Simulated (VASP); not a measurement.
# SrO (P6_3mc) in VASP: relaxation of cell and atoms with PBEsol

Aim: the relaxation of cell and atoms of SrO with PBEsol.

Everything below comes from runs of VASP 6.6.1. Logs are shortened: lines on timing, memory, paths and dates and some standing lists are left out, and cuts for length are marked.

**1. The cell of the first run**

It takes space group P6_3mc (No. 186, hexagonal). The conventional cell has a = 4.245 Å, b = 4.245 Å, c = 7.011 Å, α = 90.00°, β = 90.00°, γ = 120.00°. Sr (site symmetry 3m) has 4 O at 2.61 to 2.62 Å within 3.4 Å. O (site symmetry 3m) has 4 Sr at 2.61 to 2.62 Å within 3.4 Å.

**2. Relaxation of cell and atoms, PBEsol**

Input file INCAR:

```
PREC = Accurate
ENCUT = 600
EDIFF = 1E-7
ISMEAR = 0
SIGMA = 0.1
LREAL = F
LASPH = T
NELM = 80
ALGO = Normal
ISIF = 3
LWAVE = F
LCHARG = F
GGA = PS
IBRION = 2
NSW = 80
EDIFFG = -0.05
```

Input file KPOINTS:

```
regular mesh
0
Gamma
  6 6 4
```

Input file POSCAR:

```
SrO
1.0
    4.2450076250      0.0000000000      0.0000000000
   -2.1225038125      3.6762844425      0.0000000000
    0.0000000000      0.0000000000      7.0112474520
Sr O
2 2
Direct
    0.6666666667      0.3333333333      0.5007799926
    0.3333333333      0.6666666667      0.0007799926
    0.6666666667      0.3333333333      0.8742210074
    0.3333333333      0.6666666667      0.3742210074
```

Potentials or basis: VASP PAW PBE potentials, release 64 (Sr_sv, O).

On the command line:

```console
$ cat potpaw_PBE.64/Sr_sv/POTCAR potpaw_PBE.64/O/POTCAR > POTCAR
$ mpirun -np 1 vasp_std > vasp.out
```

OUTCAR:

```text
PREC = Accurate
   ENCUT = 600
   EDIFF = 1E-7
   ISMEAR = 0
   LREAL = F
   LASPH = T
   NELM = 80
   ISIF = 3
   GGA = PS
   IBRION = 2
   NSW = 80
   EDIFFG = -0.05

 ion  position               nearest neighbor table
   1  0.667  0.333  0.501-   4 2.61   4 2.61   4 2.61   3 2.62   2 4.28   2 4.28   2 4.28   2 4.28
                             2 4.28   2 4.28
   2  0.333  0.667  0.001-   3 2.61   3 2.61   3 2.61   4 2.62   1 4.28   1 4.28   1 4.28   1 4.28
                             1 4.28   1 4.28
   3  0.667  0.333  0.874-   2 2.61   2 2.61   2 2.61   1 2.62
   4  0.333  0.667  0.374-   1 2.61   1 2.61   1 2.61   2 2.62

  LATTYP: Found a hexagonal cell.
 ALAT       =     4.2450076250
 C/A-ratio  =     1.6516454319

  Lattice vectors:

 A1 = (   4.2450076250,   0.0000000000,   0.0000000000)
 A2 = (  -2.1225038125,   3.6762844425,   0.0000000000)
 A3 = (   0.0000000000,   0.0000000000,   7.0112474520)

Analysis of symmetry for initial positions (statically):
=====================================================================
 Subroutine PRICEL returns:
 Original cell was already a primitive cell.

 Routine SETGRP: Setting up the symmetry group for a
 hexagonal supercell.

 Subroutine GETGRP returns: Found 12 space group operations
 (whereof  6 operations were pure point group operations)
 out of a pool of 24 trial point group operations.

The static configuration has the point symmetry C_3v.
 The point group associated with its full space group is C_6v.

Analysis of symmetry for dynamics (positions and initial velocities):
=====================================================================
 Subroutine PRICEL returns:
 Original cell was already a primitive cell.

 Routine SETGRP: Setting up the symmetry group for a
 hexagonal supercell.

 Subroutine GETGRP returns: Found 12 space group operations
 (whereof  6 operations were pure point group operations)
 out of a pool of 24 trial point group operations.

The dynamic configuration has the point symmetry C_3v.
 The point group associated with its full space group is C_6v.

 Subroutine INISYM returns: Found 12 space group operations
 (whereof  6 operations are pure point group operations),
 and found     1 'primitive' translations

----------------------------------------------------------------------------------------

                                     Primitive cell

  volume of cell :     109.4165

  direct lattice vectors                    reciprocal lattice vectors
     4.245007625  0.000000000  0.000000000     0.235570837  0.136006886  0.000000000
    -2.122503813  3.676284443  0.000000000     0.000000000  0.272013773  0.000000000
     0.000000000  0.000000000  7.011247452     0.000000000  0.000000000  0.142627971

  length of vectors
     4.245007625  4.245007625  7.011247452     0.272013773  0.272013773  0.142627971

  position of ions in fractional coordinates (direct lattice)
     0.666666667  0.333333333  0.500779993
     0.333333333  0.666666667  0.000779993
     0.666666667  0.333333333  0.874221007
     0.333333333  0.666666667  0.374221007

  ion indices of the primitive-cell ions
   primitive index   ion index
                 1           1
                 2           2
                 3           3
                 4           4

----------------------------------------------------------------------------------------

 KPOINTS: regular mesh

Automatic generation of k-mesh.
 Grid dimensions read from file:
 generate k-points for:    6    6    4

 Generating k-lattice:

  Cartesian coordinates                     Fractional coordinates (reciprocal lattice)
     0.039261806  0.022667814  0.000000000     0.166666667  0.000000000  0.000000000
     0.000000000  0.045335629  0.000000000     0.000000000  0.166666667  0.000000000
     0.000000000  0.000000000  0.035656993     0.000000000  0.000000000  0.250000000

  Length of vectors
     0.045335629  0.045335629  0.035656993

  Shift w.r.t. Gamma in fractional coordinates (k-lattice)
     0.000000000  0.000000000  0.000000000

 Subroutine IBZKPT returns following result:
 ===========================================

 Found     21 irreducible k-points:

 Following reciprocal coordinates:
            Coordinates               Weight
  0.000000  0.000000  0.000000      1.000000
  0.166667  0.000000  0.000000      6.000000
  0.333333  0.000000  0.000000      6.000000
  0.500000 -0.000000  0.000000      3.000000
  0.166667  0.166667  0.000000      6.000000
  0.333333  0.166667  0.000000     12.000000
[... 13 lines left out ...]
  0.333333  0.166667  0.500000     12.000000
  0.333333  0.333333  0.500000      2.000000
   k-points           NKPTS =     21   k-points in BZ     NKDIM =     21   number of bands    NBANDS=     20
   number of dos      NEDOS =    301   number of ions     NIONS =      4
   total plane-waves  NPLWV =  72576
   dimension x,y,z NGX =    36 NGY =   36 NGZ =   56
   dimension x,y,z NGXF=    72 NGYF=   72 NGZF=  112
   ions per type =               2   2
   NGX,Y,Z   is equivalent  to a cutoff of  14.10, 14.10, 13.28 a.u.
   NGXF,Y,Z  is equivalent  to a cutoff of  28.20, 28.20, 26.56 a.u.
 SYSTEM =  unknown system
   PREC   = accura    normal or accurate (medium, high low for compatibility)
   ISTART =      0    job   : 0-new  1-cont  2-samecut
   ICHARG =      2    charge: 1-file 2-atom 10-const
   ISPIN  =      1    spin polarized calculation?
   LNONCOLLINEAR =      F non collinear calculations
   LSORBIT =      F    spin-orbit coupling
   LASPH  =      T    aspherical Exc in radial PAW
   ENCUT  =  600.0 eV  44.10 Ry    6.64 a.u.   8.48  8.48 14.00*2*pi/ulx,y,z
   NELM   =     80;   NELMIN=  2; NELMDL= -5     # of ELM steps
   EDIFF  = 0.1E-06   stopping-criterion for ELM
   LREAL  =      F    real-space projection
   EDIFFG = -.5E-01   stopping-criterion for IOM
   NSW    =     80    number of steps for IOM
   IBRION =      2    ionic relax: 0-MD 1-quasi-New 2-CG
   NFREE  =      1    steps in history (QN), initial steepest desc. (CG)
   ISIF   =      3    stress and relaxation
   ISYM   =      2    0-nonsym 1-usesym 2-fastsym
   POTIM  = 0.5000    time-step for ionic-motion
   TEBEG  =    0.0;   TEEND  =   0.0 temperature during run
   PSTRESS=    0.0 pullay stress
   NELECT =      32.0000    total number of electrons
   NUPDOWN=      -1.0000    fix difference up-down
   EMIN   =  10.00;   EMAX   =-10.00  energy-range for DOS
   EFERMI =   0.00;   METHOD = LEGACY
   ISMEAR =     0;   SIGMA  =   0.10  broadening in eV -4-tet -1-fermi 0-gaus
   EFERMI_NEDOS =   21; number of points for ismear=-14 and -15
   IALGO  =     38    algorithm
   IMIX   =      4    mixing-type and parameters
     AMIX     =   0.40;   BMIX     =  1.00
     AMIX_MAG =   1.60;   BMIX_MAG =  1.00
  volume/ion in A,a.u.               =      27.35       184.59
  Fermi-wavevector in a.u.,A,eV,Ry     =   1.086669  2.053506 16.066427  1.180849
  Thomas-Fermi vector in A             =   2.222811
   LORBIT       =      0    0 simple, 1 ext, 2 COOP (PROOUT), +10 PAW based schemes
   GGA     = PS    functional components
   LHFCALC =     F    Hartree Fock is set to
   AEXX    =    0.0000 exact exchange contribution
   IVDW    =     0    specifies the selected vdW correction
   LEPSILON=     F    determine dielectric tensor
   LRPA    =     F    only Hartree local field effects (RPA)
 conjugate gradient relaxation of ions
 non-spin polarized calculation
 Gauss-broadening in eV      SIGMA  =   0.10
  energy-cutoff  :      600.00
  volume of cell :      109.42
 maximum number of plane-waves:      3695
 NGX is ok and might be reduce to    36
   NGX = 17   NGY = 17   NGZ = 29

--------------------------------------- Ionic step        1  -------------------------------------------

 number of electron      32.0000007 magnetization

 Free energy of the ion-electron system (eV)
  ---------------------------------------------------
  ext. energy  EPLUGINS =         0.00000000
  ---------------------------------------------------
  free energy    TOTEN  =       -23.77164735 eV

  energy without entropy =      -23.77164735  energy(sigma->0) =      -23.77164735

 E-fermi :  -0.2162     XC(G=0):  -7.9288

 val. band max:       -0.6580212495   @ k =   0.5000  -0.0000   0.0000
 cond. band min:       1.2487585731   @ k =   0.0000   0.0000   0.0000
 fundamental gap:      1.9067798226
 Fermi energy:        -0.2162455627

 k-point     1 :       0.0000    0.0000    0.0000
  band No.  band energies     occupation
      1     -33.6024      2.00000
      2     -33.5839      2.00000
      3     -16.3538      2.00000
      4     -15.5804      2.00000
      5     -15.5804      2.00000
      6     -15.5448      2.00000
[... 12 lines left out ...]
     19       5.3333      0.00000
[... 566 lines left out ...]
  FREE ENERGIE OF THE ION-ELECTRON SYSTEM (eV)
  ---------------------------------------------------
  free  energy   TOTEN  =       -24.6960777760 eV

  energy  without entropy=      -24.6960777760  energy(sigma->0) =      -24.69607778

 E-fermi :   1.0828     XC(G=0):  -9.0588

 val. band max:        0.5623153965   @ k =   0.0000   0.0000   0.0000
 cond. band min:       2.9166508129   @ k =   0.0000   0.0000   0.0000
 fundamental gap:      2.3543354164
 Fermi energy:         1.0827774623

 k-point     1 :       0.0000    0.0000    0.0000
  band No.  band energies     occupation
      1     -31.8159      2.00000
      2     -31.6458      2.00000
      3     -14.9320      2.00000
      4     -14.5243      2.00000
      5     -14.0083      2.00000
      6     -14.0083      2.00000
[... 12 lines left out ...]
     19       6.4083      0.00000
[... 444 lines left out ...]
      4     -15.9304      2.00000
      5     -13.9838      2.00000
      6     -13.9838      2.00000
[... 12 lines left out ...]
     19       8.2789      0.00000
     20       8.2789      0.00000

[... ionic steps 4 to 26 ...]

--------------------------------------- Ionic step       27  -------------------------------------------

 number of electron      32.0000005 magnetization

------------------------ aborting loop because EDIFF is reached ----------------------------------------

  FORCE on cell =-STRESS in cart. coord.  units (eV):
  Direction    XX          YY          ZZ          XY          YZ          ZX
  --------------------------------------------------------------------------------------
  -------------------------------------------------------------------------------------
  Total        0.0619921      0.0619921      0.5571442     -0.0000000      0.0000000      0.0000000
  in kB        1.2493560      1.2493560     11.2283885     -0.0000000      0.0000000      0.0000000
  external PRESSURE =       4.5757001 kB  Pullay stress =       0.0000000 kB
[... 61 lines left out ...]
  energy  without entropy=      -25.0019553697  energy(sigma->0) =      -25.00195537

--------------------------------------- Ionic step       29  -------------------------------------------

 number of electron      32.0000004 magnetization

 Free energy of the ion-electron system (eV)
  ---------------------------------------------------
  ext. energy  EPLUGINS =         0.00000000
  ---------------------------------------------------
  free energy    TOTEN  =       -25.00227759 eV

  energy without entropy =      -25.00227759  energy(sigma->0) =      -25.00227759

 E-fermi :   1.1568     XC(G=0):  -9.2516

 val. band max:        0.6623351167   @ k =   0.0000   0.0000   0.0000
 cond. band min:       3.2203781389   @ k =   0.0000   0.0000   0.0000
 fundamental gap:      2.5580430222
 Fermi energy:         1.1567554241

 k-point     1 :       0.0000    0.0000    0.0000
  band No.  band energies     occupation
      1     -31.5541      2.00000
      2     -31.3717      2.00000
      3     -14.3154      2.00000
      4     -14.2927      2.00000
      5     -14.1431      2.00000
      6     -13.7289      2.00000
[... 12 lines left out ...]
     19       6.7526      0.00000
[... 490 lines left out ...]
  FREE ENERGIE OF THE ION-ELECTRON SYSTEM (eV)
  ---------------------------------------------------
  free  energy   TOTEN  =       -25.0022775874 eV

  energy  without entropy=      -25.0022775874  energy(sigma->0) =      -25.00227759

 reached required accuracy - stopping structural energy minimisation
```

Wall time 12 min (1 thread of Intel Xeon Platinum 8488C (Sapphire Rapids), shared host); peak memory 0.28 GiB.

Results:

* Free energy: -25.0023 eV
* Relaxed volume: 20.05 Å³/atom
* Relaxed cell: a = 4.251 Å, b = 4.251 Å, c = 5.125 Å, α = 90.00°, β = 90.00°, γ = 120.00°
* Space group after relaxing (to 0.1 Å): P6_3/mmc (No. 194)
* Energy gained by relaxing: 307.7 meV/atom
* Ionic steps: 29
* Pressure after relaxing: -0.3 GPa
* Largest force after relaxing: 0.033 eV/Å
* Band gap on the k mesh: 2.56 eV

Forces in eV/Å, atoms in the order of the input:
```
Sr   0.000  0.000 -0.033
Sr   0.000  0.000 -0.033
O    0.000  0.000  0.033
O    0.000  0.000  0.033
```

Stress tensor (GPa, compression positive):
```
-0.31  0.00  0.00
 0.00 -0.31  0.00
 0.00  0.00 -0.16
```

The path:
```tsv
step	energy change (eV)	largest force (eV/Å)	pressure (GPa)	volume (Å³)
1	0.0000	0.1294	-9.80	109.42
2	-0.9241	0.1611	0.40	85.01
3	-0.9244	0.1588	0.11	85.36
4	-0.9343	0.1501	0.07	85.38
5	-0.9571	0.1417	-0.07	85.41
6	-0.9837	0.1990	-0.54	85.31
7	-1.0186	0.5458	-1.44	84.42
8	0.0854	0.1311	11.66	79.65
9	-0.8907	1.0415	-0.15	84.35
10	-0.8925	1.0378	-0.16	84.35
11	-0.8978	1.0271	-0.27	84.36
12	-0.9081	1.0069	-0.44	84.37
13	-0.9279	0.9717	-0.76	84.39
14	-0.9636	0.9136	-1.29	84.38
15	-1.0005	0.7740	-1.53	84.19
16	-1.0262	0.7159	-1.59	83.99
17	-1.0922	0.5589	-1.69	83.38
18	-1.1784	0.3140	-1.46	82.12
19	-1.1803	0.0419	0.65	79.50
20	-1.2075	0.1427	-0.67	80.81
21	-1.2111	0.1447	-0.37	80.47
22	-1.2173	0.1461	0.55	79.44
23	-1.2178	0.1447	0.93	79.05
24	-1.2211	0.1306	0.82	79.13
25	-1.2276	0.0813	0.56	79.38
26	-1.2211	0.0602	0.26	79.85
27	-1.2285	0.0525	0.46	79.50
28	-1.2303	0.0411	0.07	79.88
29	-1.2306	0.0326	-0.26	80.20
```

Final structure:
```
Sr O
1.0
     4.25096    0.00000    0.00000
    -2.12548    3.68144    0.00000
     0.00000    0.00000    5.12459
Sr O
2 2
Direct
  0.66667 0.33333 0.43897
  0.33333 0.66667 0.93897
  0.66667 0.33333 0.93603
  0.33333 0.66667 0.43603
```

Levels at points of the mesh, in eV from the valence-band top:
| k point | band 14 | band 15 | band 16 | band 17 | band 18 | band 19 |
| --- | --- | --- | --- | --- | --- | --- |
| (0.00, 0.00, 0.00) | -0.91 | -0.31 | 0.00 | 2.56 | 6.09 | 6.09 |
| (0.50, 0.00, 0.00) | -0.35 | -0.34 | -0.28 | 4.23 | 4.76 | 5.01 |
| (0.00, 0.00, 0.50) | -1.13 | -1.13 | -1.13 | 4.28 | 4.28 | 7.90 |
| (0.50, 0.00, 0.50) | -0.93 | -0.44 | -0.44 | 4.88 | 4.88 | 7.41 |

Caveat: the volume moved by over 15 % at a fixed basis, so the end points are rough; the PAW data sets were made with another functional, which shifts forces and pressure a little; the relaxation stopped at a loose force limit of 0.05 eV/Å, so its end isn't a converged minimum.
